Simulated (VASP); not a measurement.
# VN2 (I4/mcm) in VASP: further runs, part 2 of 2

VASP 6.6.1.

## Step 3: Single point, PBEsol (strain +0.050 along x and y, +0.025 along z)

INCAR reads:

```
PREC = Accurate
ENCUT = 520
EDIFF = 1E-7
ISMEAR = 0
SIGMA = 0.15
LREAL = F
LASPH = T
NELM = 80
ALGO = Normal
ISIF = 2
LWAVE = F
LCHARG = F
GGA = PS
NBANDS = 32
```

KPOINTS reads:

```
regular mesh
0
Gamma
  16 16 16
```

POSCAR reads:

```
VN2
1.0
   -2.2368387356      2.2368387356      2.5166634980
    2.2368387356     -2.2368387356      2.5166634980
    2.2368387356      2.2368387356     -2.5166634980
V N
2 4
Direct
    0.2500000000      0.2500000000      0.0000000000
    0.7500000000      0.7500000000      0.0000000000
    0.1142608421      0.6142608421      0.7285216842
    0.6142608421      0.8857391579      0.5000000000
    0.8857391579      0.3857391579      0.2714783159
    0.3857391579      0.1142608421      0.5000000000
```

Potentials or basis: VASP PAW PBE potentials, release 64 (V_sv, N).

The run is started by

```
> cat potpaw_PBE.64/V_sv/POTCAR potpaw_PBE.64/N/POTCAR > POTCAR
> mpirun -np 1 vasp_std > vasp.out
```

OUTCAR:

```text
PREC = Accurate
   ENCUT = 520
   EDIFF = 1E-7
   ISMEAR = 0
   LREAL = F
   LASPH = T
   NELM = 80
   ISIF = 2
   GGA = PS

 ion  position               nearest neighbor table
   1  0.250  0.250  0.000-   5 2.20   3 2.20   6 2.20   6 2.20   4 2.20   4 2.20   3 2.20   5 2.20
                             2 2.52   2 2.52
   2  0.750  0.750  0.000-   5 2.20   3 2.20   4 2.20   4 2.20   6 2.20   6 2.20   3 2.20   5 2.20
                             1 2.52   1 2.52
   3  0.114  0.614  0.729-   5 1.45   1 2.20   2 2.20   2 2.20   1 2.20
   4  0.614  0.886  0.500-   6 1.45   2 2.20   1 2.20   2 2.20   1 2.20
   5  0.886  0.386  0.271-   3 1.45   2 2.20   1 2.20   2 2.20   1 2.20
   6  0.386  0.114  0.500-   4 1.45   1 2.20   2 2.20   1 2.20   2 2.20

  LATTYP: Found a body centered tetragonal cell.
 ALAT       =     4.4736774712
 C/A-ratio  =     1.1250983175

  Lattice vectors:

 A1 = (  -2.2368387356,   2.2368387356,   2.5166634980)
 A2 = (   2.2368387356,  -2.2368387356,   2.5166634980)
 A3 = (   2.2368387356,   2.2368387356,  -2.5166634980)

Analysis of symmetry for initial positions (statically):
=====================================================================
 Subroutine PRICEL returns:
 Original cell was already a primitive cell.

 Routine SETGRP: Setting up the symmetry group for a
 body centered tetragonal supercell.

 Subroutine GETGRP returns: Found 16 space group operations
 (whereof  8 operations were pure point group operations)
 out of a pool of 16 trial point group operations.

The static configuration has the point symmetry C_4h.
 The point group associated with its full space group is D_4h.

Analysis of symmetry for dynamics (positions and initial velocities):
=====================================================================
 Subroutine PRICEL returns:
 Original cell was already a primitive cell.

[... 136 lines left out ...]
     AMIX_MAG =   1.60;   BMIX_MAG =  1.00
  volume/ion in A,a.u.               =       8.39        56.65
  Fermi-wavevector in a.u.,A,eV,Ry     =   1.588337  3.001521 34.324968  2.522814
  Thomas-Fermi vector in A             =   2.687356
   LORBIT       =      0    0 simple, 1 ext, 2 COOP (PROOUT), +10 PAW based schemes
   GGA     = PS    functional components
   LHFCALC =     F    Hartree Fock is set to
   AEXX    =    0.0000 exact exchange contribution
   IVDW    =     0    specifies the selected vdW correction
   LEPSILON=     F    determine dielectric tensor
   LRPA    =     F    only Hartree local field effects (RPA)
 non-spin polarized calculation
 Gauss-broadening in eV      SIGMA  =   0.15
  energy-cutoff  :      520.00
  volume of cell :       50.37
 maximum number of plane-waves:      1389
   NGX = 15   NGY = 15   NGZ = 15

 number of electron      45.9999980 magnetization

 Free energy of the ion-electron system (eV)
  ---------------------------------------------------
  ext. energy  EPLUGINS =         0.00000000
  ---------------------------------------------------
  free energy    TOTEN  =       -56.29295510 eV

  energy without entropy =      -56.26579557  energy(sigma->0) =      -56.27937533

 E-fermi :   9.8669     XC(G=0): -13.3776

 val. band max:        9.8668019834   @ k =  -0.3125  -0.3750   0.1875
 cond. band min:       9.8709196197   @ k =   0.5000   0.5000   0.1250
 fundamental gap:      0.0041176363
 Fermi energy:         9.8668991081

 k-point     1 :       0.0000    0.0000    0.0000
  band No.  band energies     occupation
      1     -55.4098      2.00000
      2     -55.2744      2.00000
      3     -29.5465      2.00000
      4     -29.3612      2.00000
      5     -29.3612      2.00000
      6     -29.3415      2.00000
[... 829 lines left out ...]
     31      11.9881      0.00000
     32      13.9231      0.00000

 [... further k-points ...]

------------------------ aborting loop because EDIFF is reached ----------------------------------------

  FORCE on cell =-STRESS in cart. coord.  units (eV):
  Direction    XX          YY          ZZ          XY          YZ          ZX
  --------------------------------------------------------------------------------------
  -------------------------------------------------------------------------------------
  Total      -12.3917167    -12.3917167     -7.2047283      0.0000000     -0.0000000      0.0000000
  in kB     -394.1736307   -394.1736307   -229.1784090      0.0000000     -0.0000000      0.0000000
  external PRESSURE =    -339.1752234 kB  Pullay stress =       0.0000000 kB

 VOLUME and BASIS-vectors are now :
 -----------------------------------------------------------------------------
  energy-cutoff  :      520.00
  volume of cell :       50.37
      direct lattice vectors                 reciprocal lattice vectors
    -2.236838736  2.236838736  2.516663498     0.000000000  0.223529748  0.198675747
     2.236838736 -2.236838736  2.516663498     0.223529748  0.000000000  0.198675747
     2.236838736  2.236838736 -2.516663498     0.223529748  0.223529748  0.000000000

 POSITION                                       TOTAL-FORCE (eV/Angst)
 -----------------------------------------------------------------------------------
      0.00000      0.00000      1.25833         0.000000     -0.000000     -0.000000
      0.00000      0.00000      3.77500         0.000000     -0.000000     -0.000000
      2.74800      0.51117      0.00000        -0.549123     -0.549123     -0.000000
      1.72567      0.51117      2.51666         0.549123     -0.549123     -0.000000
     -0.51117      1.72567      2.51666         0.549123      0.549123      0.000000
      0.51117      1.72567      0.00000        -0.549123      0.549123     -0.000000
 -----------------------------------------------------------------------------------
    total drift:                               -0.000000     -0.000000      0.000000

  FREE ENERGIE OF THE ION-ELECTRON SYSTEM (eV)
  ---------------------------------------------------
  free  energy   TOTEN  =       -56.2929550958 eV

  energy  without entropy=      -56.2657955693  energy(sigma->0) =      -56.27937533
```

OSZICAR:

```text
N       E                     dE             d eps       ncg     rms          rms(c)
DAV:   1     0.559239661751E+03    0.55924E+03   -0.26337E+04 22496   0.161E+03
DAV:   2    -0.251536211054E+02   -0.58439E+03   -0.54530E+03 24936   0.501E+02
DAV:   3    -0.675692971779E+02   -0.42416E+02   -0.41284E+02 25208   0.140E+02
DAV:   4    -0.685944196493E+02   -0.10251E+01   -0.10123E+01 29536   0.202E+01
DAV:   5    -0.686115474146E+02   -0.17128E-01   -0.17107E-01 25632   0.241E+00    0.372E+01
DAV:   6    -0.659707676950E+02    0.26408E+01   -0.96822E+01 27832   0.754E+01    0.319E+01
DAV:   7    -0.575997875715E+02    0.83710E+01   -0.46976E+01 25776   0.684E+01    0.155E+01
DAV:   8    -0.563777838633E+02    0.12220E+01   -0.47644E+00 23664   0.177E+01    0.397E+00
DAV:   9    -0.563007091227E+02    0.77075E-01   -0.36526E-01 29208   0.511E+00    0.114E+00
DAV:  10    -0.562927851322E+02    0.79240E-02   -0.50027E-02 22968   0.205E+00    0.527E-01
DAV:  11    -0.562945263984E+02   -0.17413E-02   -0.54326E-03 22856   0.731E-01    0.426E-01
DAV:  12    -0.562931312428E+02    0.13952E-02   -0.45117E-03 23304   0.764E-01    0.136E-01
DAV:  13    -0.562930102730E+02    0.12097E-03   -0.26160E-04 22568   0.129E-01    0.696E-02
DAV:  14    -0.562929614598E+02    0.48813E-04   -0.51114E-05 26984   0.601E-02    0.279E-02
DAV:  15    -0.562929553253E+02    0.61344E-05   -0.18216E-05 25552   0.286E-02    0.119E-02
DAV:  16    -0.562929551781E+02    0.14726E-06   -0.59179E-07 23056   0.631E-03    0.828E-03
DAV:  17    -0.562929550958E+02    0.82237E-07   -0.39833E-07 20872   0.536E-03
   1 F= -.56292955E+02 E0= -.56279375E+02  d E =-.271595E-01
```

Wall time 17 min (1 thread of AMD EPYC 7R13, shared host); peak memory 0.51 GiB.

Results:

```
Free energy            : -56.2930 eV
Pressure               : -33.9 GPa
Largest force          : 0.777 eV/Å
Band gap on the k mesh : zero (bands 23 and 24 overlap by 0.42 eV)
```

Forces on the atoms (eV/Å):
```
V    0.000  0.000  0.000
V    0.000  0.000  0.000
N   -0.549 -0.549  0.000
N    0.549 -0.549  0.000
N    0.549  0.549  0.000
N   -0.549  0.549  0.000
```

Levels at points of the mesh, in eV from the Fermi level:
| k point | band 19 | band 20 | band 21 | band 22 | band 23 | band 24 | band 25 | band 26 | band 27 | band 28 |
| --- | --- | --- | --- | --- | --- | --- | --- | --- | --- | --- |
| (0.00, 0.00, 0.00) | -2.95 | -2.57 | -2.48 | -2.29 | -2.29 | 0.68 | 0.97 | 0.97 | 1.27 | 1.80 |
| (0.50, 0.00, 0.00) | -3.05 | -3.05 | -2.69 | -2.69 | 0.18 | 0.18 | 0.66 | 0.66 | 1.03 | 1.03 |
| (0.50, 0.50, 0.00) | -4.42 | -3.76 | -2.38 | -2.32 | -1.28 | -0.09 | 0.87 | 1.00 | 1.71 | 1.80 |
| (0.50, 0.50, 0.50) | -3.99 | -1.63 | -1.63 | -0.34 | -0.28 | 0.03 | 0.07 | 0.22 | 1.64 | 1.64 |

Caveat: the cell differs from its parent crystal (strain +0.050 along x and y, +0.025 along z); the stress differs along the axes, from -39 to -23 GPa; the PAW data sets were made with another functional, which shifts forces and pressure a little; the run has no spin polarisation.
